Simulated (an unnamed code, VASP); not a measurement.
# Two plane-wave programs on Bi2Te3

File INCAR:

```
SYSTEM = Bi2Te3
ALGO = Normal ; DIPOL = 0.5 0.5 0.501
EDIFF = 1E-6 ; ENCUT = 520
GGA = PE ; IDIPOL = 3
ISIF = 2 ; ISMEAR = 0
LASPH = .True. ; LCHARG = .False.
LDIPOL = .True. ; LREAL = .False.
LWAVE = .False. ; NBANDS = 59
NELM = 80 ; PREC = Accurate
SIGMA = 0.1
```

File KPOINTS:

```
k-points
0
Gamma
  9 9 1
  0 0 0
```

File POSCAR:

```
Bi2Te3
1.0
    4.4715302975      0.0000000000      0.0000000000
   -2.2357651487      3.8724588314      0.0000000000
    0.0000000000      0.0000000000     32.8695775667
Bi Te
4 6
Direct
    0.3333333333      0.6666666667      0.2281745174
    0.6666666667      0.3333333333      0.2956808242
    0.0000000000      0.0000000000      0.5274211111
    0.3333333333      0.6666666667      0.5949274179
    0.0000000000      0.0000000000      0.3505202400
    0.3333333333      0.6666666667      0.4115840377
    0.6666666667      0.3333333333      0.4725788889
    0.6666666667      0.3333333333      0.6497668337
    0.0000000000      0.0000000000      0.7108306313
    0.3333333333      0.6666666667      0.7718254826
```

Input for the unnamed code:

```yaml
crystal:
  lattice:
    - [4.4715302975, 0.0, 0.0]
    - [-2.2357651487, 3.8724588314, 0.0]
    - [0.0, 0.0, 32.8695775667]
  atoms:
    - { symbol: Bi, position: [0.3333333333, 0.6666666667, 0.2281745174] }
    - { symbol: Bi, position: [0.6666666667, 0.3333333333, 0.2956808242] }
    - { symbol: Te, position: [0.0, 0.0, 0.35052024] }
    - { symbol: Te, position: [0.3333333333, 0.6666666667, 0.4115840377] }
    - { symbol: Te, position: [0.6666666667, 0.3333333333, 0.4725788889] }
    - { symbol: Bi, position: [0.0, 0.0, 0.5274211111] }
    - { symbol: Bi, position: [0.3333333333, 0.6666666667, 0.5949274179] }
    - { symbol: Te, position: [0.6666666667, 0.3333333333, 0.6497668337] }
    - { symbol: Te, position: [0.0, 0.0, 0.7108306313] }
    - { symbol: Te, position: [0.3333333333, 0.6666666667, 0.7718254826] }
basis:
  ecutwfc: 420
kpoints:
  mp_grid: { grid: [9, 9, 1] }
hamiltonian:
  xc: pbe
scf:
  occupations: { method: gaussian, width: 0.1 }
output:
  forces: true
  stress: true
  eigenvalues: true
  write_density: true
  write_potential: true
  elf: true
  volumetric_format: npy
efield:
  axis: 3
  dipole_correction: true
  ramp_width: 0.04
```

Alike in both runs: task single point; functional PBE; k mesh 9 × 9 × 1; occupations gaussian, width 0.1 eV; no spin polarisation.

|  | VASP | unnamed code |
| --- | --- | --- |
| version | VASP 6.6.1 | unnamed code |
| potentials or method | VASP PAW PBE potentials, release 64 (Bi_d, Te) | scalar-relativistic, plane waves, PAW |
| plane-wave cutoff (eV) | 520 | 420 |
| valence electrons in the cell | 96 | 156 |

```tsv
	VASP	unnamed code	unnamed code less VASP
gap on the k mesh at the Fermi level (eV)	none	none	-
rms of the force components (eV/Å)	0.498	0.498	+0.0003
```

A gap of «none» marks a metal or a gap that the smearing closes. With one functional, cell and mesh, what is left measures potentials, basis and numerics. VASP's potentials hold 96 valence electrons a cell and the unnamed code's 156, so a difference there can come from the potentials and not from the codes. The unnamed code's warnings: xc potential rough in thin density.

Neither program's run includes spin-orbit coupling.

Cost of the runs:

- unnamed code: 35 s of wall time on 1 thread of an AMD EPYC 9R45 (Zen 5), started by `dft run input.yaml --threads 1 --pin off --max-ram 2560MiB --backend cpu --events-out ev --progress --plain --runs-dir out`.

Each time is that of a single run on a shared host, so it is rough. A time includes anything else that the run computed. The unnamed code was a development build.
